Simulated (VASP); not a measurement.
Here is a VASP 6.6.1 calculation.

INCAR

```
ALGO = Normal
EDIFF = 1E-7
ENCUT = 520
GGA = PS
ISIF = 2
ISMEAR = -1
LASPH = T
LCHARG = F
LREAL = F
LWAVE = F
NBANDS = 19
NELM = 80
PREC = Accurate
SIGMA = 0.03
```

Contents of KPOINTS:

```
k-points
0
Gamma
  12 12 2
```

The input POSCAR:

```
CdO2
1.0
    2.8214824262      0.0000000000      0.0000000000
   -1.4107412131      2.4434754574      0.0000000000
    0.0000000000      0.0000000000      6.2872811709
Cd O
1 2
Direct
    0.0000000000      0.0000000000      0.0000000000
    0.3333333333      0.6666666667      0.4016913582
    0.3333333333      0.6666666667      0.5983086418
```

Potentials or basis: VASP PAW PBE potentials, release 64 (Cd, O).

Run with:

```sh
$ cat potpaw_PBE.64/Cd/POTCAR potpaw_PBE.64/O/POTCAR > POTCAR
$ mpirun -np 1 vasp_std > vasp.out
```

(1) What does it give for the band gap on the k mesh?

(2) Predict the largest force.

## Answers

(1) zero (bands 12 and 13 overlap by 0.90 eV).

(2) 1.090 eV/Å.

Caveat: the k points lie up to 0.50 Å⁻¹ apart, too coarse for converged energies and pressures of a metal; the standard files for N, O and F lose accuracy on very short bonds; the PAW data sets were made with another functional, which shifts forces and pressure a little.

Run time: the PBEsol single point behind this (3 atoms in its input) took 14 s (wall time) on one MPI rank of Intel Xeon 6975P-C (Granite Rapids). The host was shared with other jobs.
